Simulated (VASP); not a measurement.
# Mg16HO16 (a cell with a defect) in VASP: single point with PBE

Aim: the single point of Mg16HO16 (a cell with a defect) with PBE.

All numbers are computed with VASP 6.6.1; they aren't measurements. Logs are shortened: lines on timing, memory, paths and dates and some standing lists are left out, and cuts for length are marked.

**1. The cell of the first run**

The cell holds a defect, 33 atoms: a = 7.369 Å, b = 7.369 Å, c = 7.369 Å, α = 109.47°, β = 109.47°, γ = 109.47°.

**2. Single point, PBE**

INCAR reads:

```
SYSTEM = Mg16HO16
PREC     = Accurate       ! precision mode
ENCUT    = 520            ! plane-wave cutoff, eV
EDIFF    = 1E-6           ! SCF threshold, eV
ISMEAR   = -1             ! smearing method
SIGMA    = 0.01           ! smearing width, eV
LREAL    = Auto         
LASPH    = .TRUE.         ! aspherical terms in the spheres
NELM     = 120            ! most SCF steps
ALGO     = Normal         ! electronic algorithm
ISIF     = 2              ! what is computed and relaxed
LWAVE    = .FALSE.        ! write WAVECAR
LCHARG   = .FALSE.        ! write CHGCAR
GGA      = PE             ! functional
NELECT   = 128.0        
NBANDS   = 86             ! bands
GGA_COMPAT= .FALSE.
```

KPOINTS reads:

```
Automatic mesh
0
Gamma
  1 1 1
  0.25 0.25 0.25
```

POSCAR reads:

```
Mg16HO16
1.0
   -4.2543812300      4.2543812300      4.2543812300
    4.2543812300     -4.2543812300      4.2543812300
    4.2543812300      4.2543812300     -4.2543812300
Mg O H
16 16 1
Direct
   -0.0054956288      0.0028919599      0.0028829104
    0.0005074769      0.2539613734      0.7538126761
   -0.0057622951      0.4988416377      0.4988533902
    0.0004986624      0.7538033915      0.2539456249
    0.2512647415      0.0065446650      0.7518908925
    0.2458321066      0.2500690330      0.5029613907
    0.2458532613      0.5029415288      0.2500837237
    0.2512568673      0.7518845461      0.0065689929
    0.4955397474      0.0014134840      0.5013160280
    0.5004120188      0.2514529005      0.2514593644
    0.4955469165      0.5013328342      0.0013859830
    0.5003047176      0.7560791631      0.7560671755
    0.7481811873      0.0058034291      0.2495255932
    0.7481968183      0.2495357004      0.0058533776
    0.7487972581      0.4811032179      0.7752120277
    0.7487718725      0.7752085019      0.4812155727
    0.0026616091      0.0069254489      0.5029568072
    0.0029345043      0.2551105417      0.2551358097
    0.0027254257      0.5029640938      0.0069711665
   -0.0461785132      0.7303131365      0.7302506127
    0.2474368053      0.0034837028      0.2501883217
    0.2474432692      0.2501682248      0.0034609028
    0.2474901620      0.5044547924      0.7511657577
    0.2475040301      0.7511836216      0.5044761821
    0.4920686198     -0.0003613922     -0.0003676210
    0.4935930483      0.2487362892      0.7520186431
    0.5350883893      0.5210633181      0.5209446169
    0.4936982340      0.7520480246      0.2488036315
    0.7475713454      0.0052395399      0.7516962696
    0.7474263184      0.2491940526      0.5028571452
    0.7474112751      0.5028746566      0.2492099186
    0.7475848609      0.7517083748      0.0052132140
    0.7460879335      0.6270526443      0.6271009474
```

Potentials or basis: VASP PAW PBE potentials, release 64 (Mg, O, H).

Launch:

```
cat potpaw_PBE.64/Mg/POTCAR potpaw_PBE.64/O/POTCAR potpaw_PBE.64/H/POTCAR > POTCAR
mpirun -np 1 vasp_std > vasp.out
```

OUTCAR:

```text
SYSTEM = Mg16HO16
   PREC = Accurate
   ENCUT = 520
   EDIFF = 1E-6
   ISMEAR = -1
   LREAL = Auto
   LASPH = .TRUE.
   NELM = 120
   ISIF = 2
   GGA = PE
   NELECT = 128.0

 ion  position               nearest neighbor table
   1  0.995  0.003  0.003-  18 2.11  22 2.13  21 2.13  32 2.13  29 2.13  20 2.16  14 2.97  13 2.97
                            12 2.97   7 3.01   6 3.01   2 3.01   4 3.01  10 3.04   5 3.06   8 3.06
   2  0.001  0.254  0.754-  30 2.12  29 2.13  19 2.13  17 2.13  23 2.13  22 2.13  16 2.89  15 2.89
                            11 2.98   6 2.99   7 2.99   8 3.00   5 3.00   3 3.01   1 3.01  13 3.03
   3  0.994  0.499  0.499-  18 2.11  23 2.13  24 2.13  30 2.13  31 2.13  20 2.15  14 2.97  13 2.97
                            10 2.97   2 3.01   4 3.01   6 3.01   7 3.01  12 3.05   5 3.05   8 3.05
   4  0.000  0.754  0.254-  31 2.12  32 2.13  17 2.13  19 2.13  24 2.13  21 2.13  15 2.89  16 2.89
                             9 2.98   7 2.99   6 2.99   5 3.00   8 3.00   3 3.01   1 3.01  14 3.03
   5  0.251  0.007  0.752-  26 2.06  25 2.11  17 2.12  24 2.12  22 2.12  20 2.36   6 2.96  11 2.98
                             9 2.98  14 2.99   4 3.00   2 3.00  12 3.01  10 3.01  16 3.03   3 3.05
   6  0.246  0.250  0.503-  17 2.07  18 2.11  26 2.12  23 2.13  21 2.13  27 2.31   5 2.96   2 2.99
                             4 2.99  13 2.99   9 3.00  11 3.00   1 3.01   3 3.01  15 3.04   7 3.04
   7  0.246  0.503  0.250-  19 2.07  18 2.11  28 2.12  24 2.13  22 2.13  27 2.31   8 2.96   4 2.99
                             2 2.99  14 2.99  11 3.00   9 3.00   1 3.01   3 3.01  16 3.04   6 3.04
   8  0.251  0.752  0.007-  28 2.06  25 2.11  19 2.12  21 2.12  23 2.12  20 2.36   7 2.96   9 2.98
                            11 2.98  13 2.99   2 3.00   4 3.00  12 3.01  10 3.01  15 3.03   3 3.05
   9  0.496  0.001  0.501-  30 2.12  29 2.12  26 2.13  28 2.13  21 2.13  24 2.13  16 2.89  15 2.90
                             8 2.98   5 2.98   4 2.98   6 3.00   7 3.00  10 3.01  12 3.01  13 3.04
  10  0.500  0.251  0.251-  25 2.11  21 2.13  22 2.13  30 2.13  31 2.13  27 2.16  14 2.97  13 2.97
                             3 2.97   5 3.01   8 3.01   9 3.01  11 3.01   1 3.04   7 3.04   6 3.04
  11  0.496  0.501  0.001-  31 2.12  32 2.12  28 2.13  26 2.13  22 2.13  23 2.13  15 2.89  16 2.90
                             5 2.98   8 2.98   2 2.98   7 3.00   6 3.00  10 3.01  12 3.01  14 3.04
  12  0.500  0.756  0.756-  25 2.11  24 2.13  23 2.13  32 2.13  29 2.13  27 2.16  14 2.97  13 2.97
                             1 2.97   5 3.01   8 3.01  11 3.01   9 3.01   7 3.04   6 3.04   3 3.05
  13  0.748  0.006  0.250-  30 2.12  32 2.12  18 2.12  25 2.13  17 2.16  28 2.16  16 2.78  14 2.93
                             1 2.97   3 2.97  10 2.97  12 2.97   8 2.99   6 2.99   2 3.03   4 3.03
  14  0.748  0.250  0.006-  31 2.12  29 2.12  18 2.12  25 2.13  19 2.16  26 2.16  15 2.78  13 2.93
                             1 2.97   3 2.97  10 2.97  12 2.97   5 2.99   7 2.99   4 3.03   2 3.03
  15  0.749  0.481  0.775-  33 1.77  19 1.98  26 1.99  32 2.15  30 2.15  20 2.16  27 2.19  14 2.78
                             4 2.89   2 2.89  11 2.89   9 2.90   8 3.03   6 3.04   1 3.15   3 3.15
  16  0.749  0.775  0.481-  33 1.77  17 1.98  28 1.99  29 2.15  31 2.15  20 2.16  27 2.19  13 2.78
                             2 2.89   4 2.89   9 2.89  11 2.90   5 3.03   7 3.04   1 3.15   3 3.15
  17  0.003  0.007  0.503-  16 1.98   6 2.07   5 2.12   4 2.13   2 2.13  13 2.16
  18  0.003  0.255  0.255-   6 2.11   7 2.11   1 2.11   3 2.11  14 2.12  13 2.12
  19  0.003  0.503  0.007-  15 1.98   7 2.07   8 2.12   2 2.13   4 2.13  14 2.16
  20  0.954  0.730  0.730-  33 1.25   3 2.15  16 2.16  15 2.16   1 2.16   5 2.36   8 2.36
  21  0.247  0.003  0.250-   8 2.12   1 2.13  10 2.13   4 2.13   6 2.13   9 2.13
  22  0.247  0.250  0.003-   5 2.12   1 2.13  10 2.13   2 2.13   7 2.13  11 2.13
  23  0.247  0.504  0.751-   8 2.12  12 2.13   3 2.13   2 2.13   6 2.13  11 2.13
  24  0.248  0.751  0.504-   5 2.12  12 2.13   3 2.13   4 2.13   7 2.13   9 2.13
  25  0.492  1.000  1.000-  10 2.11  12 2.11   5 2.11   8 2.11  14 2.13  13 2.13
  26  0.494  0.249  0.752-  15 1.99   5 2.06   6 2.12   9 2.13  11 2.13  14 2.16
  27  0.535  0.521  0.521-  33 1.27  10 2.16  12 2.16  16 2.19  15 2.19   7 2.31   6 2.31
  28  0.494  0.752  0.249-  16 1.99   8 2.06   7 2.12  11 2.13   9 2.13  13 2.16
  29  0.748  0.005  0.752-  14 2.12   9 2.12   2 2.13   1 2.13  12 2.13  16 2.15
  30  0.747  0.249  0.503-  13 2.12   9 2.12   2 2.12   3 2.13  10 2.13  15 2.15
  31  0.747  0.503  0.249-  14 2.12  11 2.12   4 2.12   3 2.13  10 2.13  16 2.15
  32  0.748  0.752  0.005-  13 2.12  11 2.12   4 2.13   1 2.13  12 2.13  15 2.15
  33  0.746  0.627  0.627-  20 1.25  27 1.27  16 1.77  15 1.77

  LATTYP: Found a body centered cubic cell.
 ALAT       =     8.5087624600

  Lattice vectors:

 A1 = (  -4.2543812300,   4.2543812300,   4.2543812300)
 A2 = (   4.2543812300,  -4.2543812300,   4.2543812300)
 A3 = (   4.2543812300,   4.2543812300,  -4.2543812300)

Analysis of symmetry for initial positions (statically):
=====================================================================
 Subroutine PRICEL returns:
 Original cell was already a primitive cell.

 Routine SETGRP: Setting up the symmetry group for a
 body centered cubic supercell.

 Subroutine GETGRP returns: Found  1 space group operations
 (whereof  1 operations were pure point group operations)
 out of a pool of 48 trial point group operations.

The static configuration has the point symmetry C_1 .

Analysis of symmetry for dynamics (positions and initial velocities):
[... 121 lines left out ...]
     0.250000000  0.250000000  0.250000000

 Subroutine IBZKPT returns following result:
 ===========================================

 Found      1 irreducible k-points:

 Following reciprocal coordinates:
            Coordinates               Weight
  0.250000  0.250000  0.250000      2.000000
   k-points           NKPTS =      1   k-points in BZ     NKDIM =      1   number of bands    NBANDS=     86
   number of dos      NEDOS =    301   number of ions     NIONS =     33
   total plane-waves  NPLWV = 175616
   dimension x,y,z NGX =    56 NGY =   56 NGZ =   56
   dimension x,y,z NGXF=   112 NGYF=  112 NGZF=  112
   ions per type =              16  16   1
   NGX,Y,Z   is equivalent  to a cutoff of  12.63, 12.63, 12.63 a.u.
   NGXF,Y,Z  is equivalent  to a cutoff of  25.27, 25.27, 25.27 a.u.
 SYSTEM =  Mg16HO16
   PREC   = accura    normal or accurate (medium, high low for compatibility)
   ISTART =      0    job   : 0-new  1-cont  2-samecut
   ICHARG =      2    charge: 1-file 2-atom 10-const
   ISPIN  =      1    spin polarized calculation?
   LNONCOLLINEAR =      F non collinear calculations
   LSORBIT =      F    spin-orbit coupling
   LASPH  =      T    aspherical Exc in radial PAW
   ENCUT  =  520.0 eV  38.22 Ry    6.18 a.u.  13.70 13.70 13.70*2*pi/ulx,y,z
   NELM   =    120;   NELMIN=  2; NELMDL= -5     # of ELM steps
   EDIFF  = 0.1E-05   stopping-criterion for ELM
   LREAL  =      T    real-space projection
   EDIFFG = 0.1E-04   stopping-criterion for IOM
   NSW    =      0    number of steps for IOM
   IBRION =     -1    ionic relax: 0-MD 1-quasi-New 2-CG
   NFREE  =      0    steps in history (QN), initial steepest desc. (CG)
   ISIF   =      2    stress and relaxation
   ISYM   =      2    0-nonsym 1-usesym 2-fastsym
   POTIM  = 0.5000    time-step for ionic-motion
   TEBEG  =    0.0;   TEEND  =   0.0 temperature during run
   PSTRESS=    0.0 pullay stress
   NELECT =     128.0000    total number of electrons
   NUPDOWN=      -1.0000    fix difference up-down
   EMIN   =  10.00;   EMAX   =-10.00  energy-range for DOS
   EFERMI =   0.00;   METHOD = LEGACY
   ISMEAR =    -1;   SIGMA  =   0.01  broadening in eV -4-tet -1-fermi 0-gaus
   EFERMI_NEDOS =   21; number of points for ismear=-14 and -15
   IALGO  =     38    algorithm
   IMIX   =      4    mixing-type and parameters
     AMIX     =   0.40;   BMIX     =  1.00
     AMIX_MAG =   1.60;   BMIX_MAG =  1.00
  volume/ion in A,a.u.               =       9.33        62.99
  Fermi-wavevector in a.u.,A,eV,Ry     =   1.221673  2.308628 20.306500  1.492486
  Thomas-Fermi vector in A             =   2.356847
   LORBIT       =      0    0 simple, 1 ext, 2 COOP (PROOUT), +10 PAW based schemes
   GGA     = PE    functional components
   LHFCALC =     F    Hartree Fock is set to
   AEXX    =    0.0000 exact exchange contribution
   IVDW    =     0    specifies the selected vdW correction
   LEPSILON=     F    determine dielectric tensor
   LRPA    =     F    only Hartree local field effects (RPA)
 non-spin polarized calculation
  energy-cutoff  :      520.00
  volume of cell :      308.01
 maximum number of plane-waves:      8280
 NGX is ok and might be reduce to    54

 number of electron     127.9999997 magnetization

 Free energy of the ion-electron system (eV)
  ---------------------------------------------------
  ext. energy  EPLUGINS =         0.00000000
  ---------------------------------------------------
  free energy    TOTEN  =      -197.13496462 eV

  energy without entropy =     -197.13496462  energy(sigma->0) =     -197.13496462

 E-fermi :   3.0225     XC(G=0): -10.9213

 val. band max:        2.7568307551   @ k =   0.2500   0.2500   0.2500
 cond. band min:       9.2981178453   @ k =   0.2500   0.2500   0.2500
 fundamental gap:      6.5412870902
 Fermi energy:         3.0224758556

 k-point     1 :       0.2500    0.2500    0.2500
  band No.  band energies     occupation
      1     -14.9946      2.00000
      2     -13.6886      2.00000
      3     -13.5715      2.00000
      4     -13.4984      2.00000
      5     -13.3128      2.00000
      6     -13.1110      2.00000
[... 68 lines left out ...]
     75      12.5027      0.00000
     76      12.5229      0.00000
 [bands above 76 left out]

------------------------ aborting loop because EDIFF is reached ----------------------------------------

  FORCE on cell =-STRESS in cart. coord.  units (eV):
  Direction    XX          YY          ZZ          XY          YZ          ZX
  --------------------------------------------------------------------------------------
  -------------------------------------------------------------------------------------
  Total       -7.1554520     -4.3142039     -4.3198639     -0.0019900     -6.6293098     -0.0022672
  in kB      -37.2201785    -22.4409915    -22.4704334     -0.0103511    -34.4833695     -0.0117932
  external PRESSURE =     -27.3772011 kB  Pullay stress =       0.0000000 kB

 VOLUME and BASIS-vectors are now :
 -----------------------------------------------------------------------------
  energy-cutoff  :      520.00
  volume of cell :      308.01
      direct lattice vectors                 reciprocal lattice vectors
    -4.254381230  4.254381230  4.254381230     0.000000000  0.117525904  0.117525904
     4.254381230 -4.254381230  4.254381230     0.117525904  0.000000000  0.117525904
     4.254381230  4.254381230 -4.254381230     0.117525904  0.117525904  0.000000000

 POSITION                                       TOTAL-FORCE (eV/Angst)
 -----------------------------------------------------------------------------------
     -4.20643      4.23096      4.23104         0.018066     -0.001708     -0.001413
      4.28530      2.12872     -2.12440        -0.005615      0.005295     -0.004128
      0.01471      4.22992      4.22982        -0.031352      0.001087      0.003645
      4.28523     -2.12446      2.12871        -0.000916     -0.002632      0.002368
      2.15770      4.23996     -2.10201         0.000442     -0.008303      0.000252
      2.15782      2.12176     -0.03004        -0.000061      0.008932     -0.015570
[... 25 lines left out ...]
      0.03972      0.00464      6.35639        -0.008552      0.002768      0.006958
      2.16150      3.17435      3.17394        -0.022812      0.005780      0.011663
 -----------------------------------------------------------------------------------
    total drift:                               -0.014915      0.006091      0.004659

  FREE ENERGIE OF THE ION-ELECTRON SYSTEM (eV)
  ---------------------------------------------------
  free  energy   TOTEN  =      -197.1349646245 eV

  energy  without entropy=     -197.1349646245  energy(sigma->0) =     -197.13496462
```

Run time: 89 s. Hardware: 1 thread of Intel Xeon (Emerald Rapids), shared host; peak memory 0.41 GiB.

What came out:

```yaml
Free_energy: -197.1350 eV
Largest_force: 0.094 eV/Å
```

Forces on the atoms (eV/Å):
```
Mg   0.018 -0.002 -0.001
Mg  -0.006  0.005 -0.004
Mg  -0.031  0.001  0.004
Mg  -0.001 -0.003  0.002
Mg   0.000 -0.008  0.000
Mg   0.000  0.009 -0.016
Mg   0.001 -0.014  0.011
Mg   0.000  0.002 -0.005
Mg   0.000 -0.001 -0.006
Mg  -0.001 -0.001  0.002
Mg   0.002 -0.002 -0.004
Mg   0.003  0.001  0.002
Mg  -0.002  0.001 -0.014
Mg  -0.002 -0.014 -0.001
Mg  -0.013 -0.035 -0.054
Mg  -0.017 -0.057 -0.029
O   -0.001  0.000  0.000
O   -0.004  0.001  0.002
O   -0.001 -0.004 -0.001
O    0.027  0.068  0.059
O    0.007 -0.004  0.005
O    0.009  0.004 -0.005
O   -0.004 -0.005  0.003
O   -0.006  0.002 -0.006
O   -0.004  0.005  0.003
O    0.000  0.014  0.015
O    0.022 -0.003 -0.015
O    0.001  0.004  0.012
O   -0.004  0.008  0.002
O    0.023  0.005  0.012
O    0.017  0.014  0.006
O   -0.009  0.003  0.007
H   -0.023  0.006  0.012
```

Levels at points of the mesh, in eV from the Fermi level:
```csv
k point,band 60,band 61,band 62,band 63,band 64,band 65,band 66,band 67,band 68,band 69
"(0.25, 0.25, 0.25)",-0.33,-0.31,-0.30,-0.29,-0.27,6.28,6.68,6.83,6.83,8.63
```

Caveat: the k points lie up to 1.04 Å⁻¹ apart, too coarse for converged energies, forces and pressures; the cell carries a net charge on a neutralising background, which shifts energy and pressure; the cell is charged against a uniform background, so pressure and absolute levels hang on convention.
